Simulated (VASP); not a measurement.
# V (P6_3/mmc) in VASP: single point with PBE

Aim: the single point of V with PBE.

Program: VASP 6.6.1. These are calculated values, not measurements. Logs are shortened: lines on timing, memory, paths and dates and some standing lists are left out, and cuts for length are marked.

## (1) The cell of the first run

The structure is hexagonal, space group P6_3/mmc (No. 194). Conventional cell: a = 2.493 Å, b = 2.493 Å, c = 4.482 Å, α = 90.00°, β = 90.00°, γ = 120.00°. Within 3.3 Å of V (site symmetry -6m2) lie 12 V at 2.49 to 2.66 Å.

This isn't the form of V at room conditions, which is bcc.

## (2) Single point, PBE

INCAR

```
  PREC = Accurate
  ENCUT = 500
  EDIFF = 1E-6
  ISMEAR = -1
  SIGMA = 0.08
  LREAL = False
  LASPH = True
  NELM = 120
  ALGO = Normal
  ISIF = 2
  LWAVE = False
  LCHARG = True
  GGA = PE
  LELF = True
  LVHAR = True
  NBANDS = 20
  GGA_COMPAT = False
```

KPOINTS

```
regular mesh
0
Gamma
  17 17 9
```

POSCAR

```
V
1.0
    2.4934259332      0.0000000000      0.0000000000
   -1.2467129666      2.1593702006      0.0000000000
    0.0000000000      0.0000000000      4.4821061042
V
2
Direct
    0.3333333333      0.6666666667      0.2500000000
    0.6666666667      0.3333333333      0.7500000000
```

Potentials or basis: VASP PAW PBE potentials, release 64 (V_sv).

The run is started by

```console
> cat potpaw_PBE.64/V_sv/POTCAR > POTCAR
> mpirun -np 1 vasp_std > vasp.out
```

OUTCAR:

```text
PREC = Accurate
   ENCUT = 500
   EDIFF = 1E-6
   ISMEAR = -1
   LREAL = False
   LASPH = True
   NELM = 120
   ISIF = 2
   GGA = PE

 ion  position               nearest neighbor table
   1  0.333  0.667  0.250-   2 2.66   2 2.66   2 2.66   2 2.66   2 2.66   2 2.66
   2  0.667  0.333  0.750-   1 2.66   1 2.66   1 2.66   1 2.66   1 2.66   1 2.66

  LATTYP: Found a hexagonal cell.
 ALAT       =     2.4934259332
 C/A-ratio  =     1.7975693781

  Lattice vectors:

 A1 = (   2.4934259332,   0.0000000000,   0.0000000000)
 A2 = (  -1.2467129666,   2.1593702006,   0.0000000000)
 A3 = (   0.0000000000,   0.0000000000,   4.4821061042)

Analysis of symmetry for initial positions (statically):
=====================================================================
 Subroutine PRICEL returns:
 Original cell was already a primitive cell.

 Routine SETGRP: Setting up the symmetry group for a
 hexagonal supercell.

 Subroutine GETGRP returns: Found 24 space group operations
 (whereof 12 operations were pure point group operations)
 out of a pool of 24 trial point group operations.

The static configuration has the point symmetry D_3d.
 The point group associated with its full space group is D_6h.

Analysis of symmetry for dynamics (positions and initial velocities):
=====================================================================
 Subroutine PRICEL returns:
 Original cell was already a primitive cell.

 Routine SETGRP: Setting up the symmetry group for a
 hexagonal supercell.

 Subroutine GETGRP returns: Found 24 space group operations
 (whereof 12 operations were pure point group operations)
 out of a pool of 24 trial point group operations.

The dynamic configuration has the point symmetry D_3d.
 The point group associated with its full space group is D_6h.

 Subroutine INISYM returns: Found 24 space group operations
 (whereof 12 operations are pure point group operations),
 and found     1 'primitive' translations

----------------------------------------------------------------------------------------

                                     Primitive cell

  volume of cell :      24.1327

  direct lattice vectors                    reciprocal lattice vectors
     2.493425933  0.000000000  0.000000000     0.401054624  0.231548995  0.000000000
    -1.246712967  2.159370201  0.000000000     0.000000000  0.463097990  0.000000000
     0.000000000  0.000000000  4.482106104     0.000000000  0.000000000  0.223109399

  length of vectors
     2.493425933  2.493425933  4.482106104     0.463097990  0.463097990  0.223109399

  position of ions in fractional coordinates (direct lattice)
     0.333333333  0.666666667  0.250000000
     0.666666667  0.333333333  0.750000000

  ion indices of the primitive-cell ions
   primitive index   ion index
                 1           1
                 2           2

----------------------------------------------------------------------------------------

 KPOINTS: regular mesh

Automatic generation of k-mesh.
 Grid dimensions read from file:
 generate k-points for:   17   17    9

 Generating k-lattice:

  Cartesian coordinates                     Fractional coordinates (reciprocal lattice)
     0.023591448  0.013620529  0.000000000     0.058823529 -0.000000000  0.000000000
     0.000000000  0.027241058  0.000000000     0.000000000  0.058823529  0.000000000
     0.000000000  0.000000000  0.024789933     0.000000000  0.000000000  0.111111111

  Length of vectors
     0.027241058  0.027241058  0.024789933

  Shift w.r.t. Gamma in fractional coordinates (k-lattice)
     0.000000000  0.000000000  0.000000000

 Subroutine IBZKPT returns following result:
 ===========================================

 Found    165 irreducible k-points:

 Following reciprocal coordinates:
            Coordinates               Weight
  0.000000  0.000000  0.000000      1.000000
  0.058824 -0.000000  0.000000      6.000000
  0.117647 -0.000000  0.000000      6.000000
  0.176471  0.000000  0.000000      6.000000
  0.235294 -0.000000  0.000000      6.000000
  0.294118  0.000000  0.000000      6.000000
[... 16 lines left out ...]
  0.411765  0.117647  0.000000     12.000000
  0.176471  0.176471  0.000000      6.000000
 [... further k-points ...]
   k-points           NKPTS =    165   k-points in BZ     NKDIM =    165   number of bands    NBANDS=     20
   number of dos      NEDOS =    301   number of ions     NIONS =      2
   total plane-waves  NPLWV =  11664
   dimension x,y,z NGX =    18 NGY =   18 NGZ =   36
   dimension x,y,z NGXF=    36 NGYF=   36 NGZF=   72
   ions per type =               2
   NGX,Y,Z   is equivalent  to a cutoff of  12.00, 12.00, 13.35 a.u.
   NGXF,Y,Z  is equivalent  to a cutoff of  24.00, 24.00, 26.71 a.u.
 SYSTEM =  unknown system
   PREC   = accura    normal or accurate (medium, high low for compatibility)
   ISTART =      0    job   : 0-new  1-cont  2-samecut
   ICHARG =      2    charge: 1-file 2-atom 10-const
   ISPIN  =      1    spin polarized calculation?
   LNONCOLLINEAR =      F non collinear calculations
   LSORBIT =      F    spin-orbit coupling
   LASPH  =      T    aspherical Exc in radial PAW
   ENCUT  =  500.0 eV  36.75 Ry    6.06 a.u.   4.55  4.55  8.17*2*pi/ulx,y,z
   NELM   =    120;   NELMIN=  2; NELMDL= -5     # of ELM steps
   EDIFF  = 0.1E-05   stopping-criterion for ELM
   LREAL  =      F    real-space projection
   EDIFFG = 0.1E-04   stopping-criterion for IOM
   NSW    =      0    number of steps for IOM
   IBRION =     -1    ionic relax: 0-MD 1-quasi-New 2-CG
   NFREE  =      0    steps in history (QN), initial steepest desc. (CG)
   ISIF   =      2    stress and relaxation
   ISYM   =      2    0-nonsym 1-usesym 2-fastsym
   POTIM  = 0.5000    time-step for ionic-motion
   TEBEG  =    0.0;   TEEND  =   0.0 temperature during run
   PSTRESS=    0.0 pullay stress
   NELECT =      26.0000    total number of electrons
   NUPDOWN=      -1.0000    fix difference up-down
   EMIN   =  10.00;   EMAX   =-10.00  energy-range for DOS
   EFERMI =   0.00;   METHOD = LEGACY
   ISMEAR =    -1;   SIGMA  =   0.08  broadening in eV -4-tet -1-fermi 0-gaus
   EFERMI_NEDOS =   21; number of points for ismear=-14 and -15
   IALGO  =     38    algorithm
   IMIX   =      4    mixing-type and parameters
     AMIX     =   0.40;   BMIX     =  1.00
     AMIX_MAG =   1.60;   BMIX_MAG =  1.00
  volume/ion in A,a.u.               =      12.07        81.43
  Fermi-wavevector in a.u.,A,eV,Ry     =   1.678279  3.171487 38.322427  2.816619
  Thomas-Fermi vector in A             =   2.762396
   LORBIT       =      0    0 simple, 1 ext, 2 COOP (PROOUT), +10 PAW based schemes
   GGA     = PE    functional components
   LHFCALC =     F    Hartree Fock is set to
   AEXX    =    0.0000 exact exchange contribution
   IVDW    =     0    specifies the selected vdW correction
   LEPSILON=     F    determine dielectric tensor
   LRPA    =     F    only Hartree local field effects (RPA)
 non-spin polarized calculation
  energy-cutoff  :      500.00
  volume of cell :       24.13
 maximum number of plane-waves:       635
   NGX =  9   NGY =  9   NGZ = 17

 number of electron      25.9999989 magnetization

 Free energy of the ion-electron system (eV)
  ---------------------------------------------------
  ext. energy  EPLUGINS =         0.00000000
  ---------------------------------------------------
  free energy    TOTEN  =       -17.19804096 eV

  energy without entropy =      -17.13589104  energy(sigma->0) =      -17.16696600

 E-fermi :  11.5494     XC(G=0): -13.4964

 val. band max:       11.5445708500   @ k =   0.1176   0.1176   0.1111
 cond. band min:      11.5560099776   @ k =   0.1765   0.0588   0.3333
 fundamental gap:      0.0114391276
 Fermi energy:        11.5494122033

 k-point     1 :       0.0000    0.0000    0.0000
  band No.  band energies     occupation
      1     -52.3916      2.00000
      2     -52.1948      2.00000
      3     -26.6487      2.00000
      4     -25.6241      2.00000
      5     -25.4830      2.00000
      6     -25.4830      2.00000
[... 12 lines left out ...]
     19      14.9536      0.00000
     20      14.9536      0.00000

 k-point     2 :       0.0588   -0.0000    0.0000
  band No.  band energies     occupation
      1     -52.3813      2.00000
      2     -52.1875      2.00000
      3     -26.6338      2.00000
      4     -25.6250      2.00000
      5     -25.5272      2.00000
      6     -25.4948      2.00000
[... 12 lines left out ...]
     19      14.9770      0.00000
     20      15.3182      0.00000

 k-point     3 :       0.1176   -0.0000    0.0000
  band No.  band energies     occupation
      1     -52.3517      2.00000
      2     -52.1665      2.00000
      3     -26.5908      2.00000
      4     -25.6540      2.00000
      5     -25.6286      2.00000
      6     -25.5639      2.00000
[... 12 lines left out ...]
     19      15.0277      0.00000
     20      16.1528      0.00000

 k-point     4 :       0.1765    0.0000    0.0000
  band No.  band energies     occupation
      1     -52.3061      2.00000
      2     -52.1350      2.00000
      3     -26.5231      2.00000
      4     -25.8457      2.00000
      5     -25.7523      2.00000
      6     -25.6362      2.00000
[... 12 lines left out ...]
     19      15.0749      0.00000
     20      17.1920      0.00000

 k-point     5 :       0.2353   -0.0000    0.0000
  band No.  band energies     occupation
      1     -52.2498      2.00000
      2     -52.0976      2.00000
      3     -26.4367      2.00000
      4     -26.0757      2.00000
      5     -25.9732      2.00000
      6     -25.6499      2.00000
[... 12 lines left out ...]
     19      15.1030      0.00000
     20      18.3262      0.00000

 k-point     6 :       0.2941    0.0000    0.0000
  band No.  band energies     occupation
      1     -52.1896      2.00000
      2     -52.0601      2.00000
      3     -26.3392      2.00000
      4     -26.3120      2.00000
      5     -26.1958      2.00000
      6     -25.6945      2.00000
[... 12 lines left out ...]
     19      15.1111      0.00000
     20      19.4997      0.00000

 k-point     7 :       0.3529    0.0000    0.0000
  band No.  band energies     occupation
      1     -52.1329      2.00000
      2     -52.0282      2.00000
      3     -26.5221      2.00000
      4     -26.3916      2.00000
      5     -26.2402      2.00000
      6     -25.7464      2.00000
[... 12 lines left out ...]
     19      15.1062      0.00000
     20      20.6660      0.00000
[... 277 lines left out ...]
 k-point    20 :       0.2353    0.1176    0.0000
  band No.  band energies     occupation
      1     -52.1708      2.00000
      2     -52.0489      2.00000
      3     -26.3110      2.00000
      4     -26.3078      2.00000
      5     -26.2342      2.00000
      6     -25.7521      2.00000
[... 12 lines left out ...]
     19      14.9903      0.00000
     20      19.9879      0.00000

 k-point    21 :       0.2941    0.1176    0.0000
  band No.  band energies     occupation
      1     -52.1172      2.00000
      2     -52.0198      2.00000
      3     -26.4972      2.00000
      4     -26.3883      2.00000
      5     -26.2119      2.00000
      6     -25.8258      2.00000
[... 12 lines left out ...]
     19      15.8327      0.00000
     20      21.1641      0.00000

 k-point    22 :       0.3529    0.1176    0.0000
  band No.  band energies     occupation
      1     -52.0739      2.00000
      2     -52.0004      2.00000
      3     -26.6357      2.00000
      4     -26.5033      2.00000
      5     -26.1259      2.00000
      6     -25.8808      2.00000
[... 12 lines left out ...]
     19      16.6798      0.00000
     20      20.6629      0.00000

 k-point    23 :       0.4118    0.1176    0.0000
  band No.  band energies     occupation
      1     -52.0486      2.00000
      2     -51.9919      2.00000
      3     -26.7093      2.00000
      4     -26.5647      2.00000
      5     -26.0693      2.00000
      6     -25.9102      2.00000
[... 12 lines left out ...]
     19      17.4451      0.00000
     20      19.6846      0.00000

 k-point    24 :       0.1765    0.1765    0.0000
  band No.  band energies     occupation
      1     -52.1760      2.00000
      2     -52.0519      2.00000
      3     -26.3168      2.00000
      4     -26.2411      2.00000
      5     -26.2315      2.00000
      6     -25.7546      2.00000
[... 12 lines left out ...]
     19      15.0168      0.00000
     20      19.9199      0.00000

 [... further k-points ...]

------------------------ aborting loop because EDIFF is reached ----------------------------------------

  FORCE on cell =-STRESS in cart. coord.  units (eV):
  Direction    XX          YY          ZZ          XY          YZ          ZX
  --------------------------------------------------------------------------------------
  -------------------------------------------------------------------------------------
  Total        4.7104299      4.7104299      4.6938376     -0.0000000      0.0000000      0.0000000
  in kB      312.7270302    312.7270302    311.6254632     -0.0000000      0.0000000      0.0000000
  external PRESSURE =     312.3598412 kB  Pullay stress =       0.0000000 kB

 VOLUME and BASIS-vectors are now :
 -----------------------------------------------------------------------------
  energy-cutoff  :      500.00
  volume of cell :       24.13
      direct lattice vectors                 reciprocal lattice vectors
     2.493425933  0.000000000  0.000000000     0.401054624  0.231548995  0.000000000
    -1.246712967  2.159370201  0.000000000     0.000000000  0.463097990  0.000000000
     0.000000000  0.000000000  4.482106104     0.000000000  0.000000000  0.223109399

 POSITION                                       TOTAL-FORCE (eV/Angst)
 -----------------------------------------------------------------------------------
     -0.00000      1.43958      1.12053         0.000000     -0.000000      0.000000
      1.24671      0.71979      3.36158        -0.000000      0.000000      0.000000
 -----------------------------------------------------------------------------------
    total drift:                               -0.000000      0.000000     -0.000000

  FREE ENERGIE OF THE ION-ELECTRON SYSTEM (eV)
  ---------------------------------------------------
  free  energy   TOTEN  =       -17.1980409586 eV

  energy  without entropy=      -17.1358910404  energy(sigma->0) =      -17.16696600
```

Wall time 1.9 min (1 thread of Intel Xeon (Emerald Rapids), shared host); peak memory 0.18 GiB.

What came out:

```yaml
Free_energy: -17.1980 eV
Pressure: 31.2 GPa
Band_gap_on_the_k_mesh: zero (bands 13 and 14 overlap by 2.23 eV)
```

Levels at points of the mesh, in eV from the Fermi level:
| k point | band 9 | band 10 | band 11 | band 12 | band 13 | band 14 | band 15 | band 16 | band 17 | band 18 |
| --- | --- | --- | --- | --- | --- | --- | --- | --- | --- | --- |
| (0.00, 0.00, 0.00) | -7.17 | -3.79 | -0.69 | 0.13 | 0.31 | 0.31 | 0.71 | 0.71 | 2.08 | 2.08 |

Caveat: the cell stands under pressure.
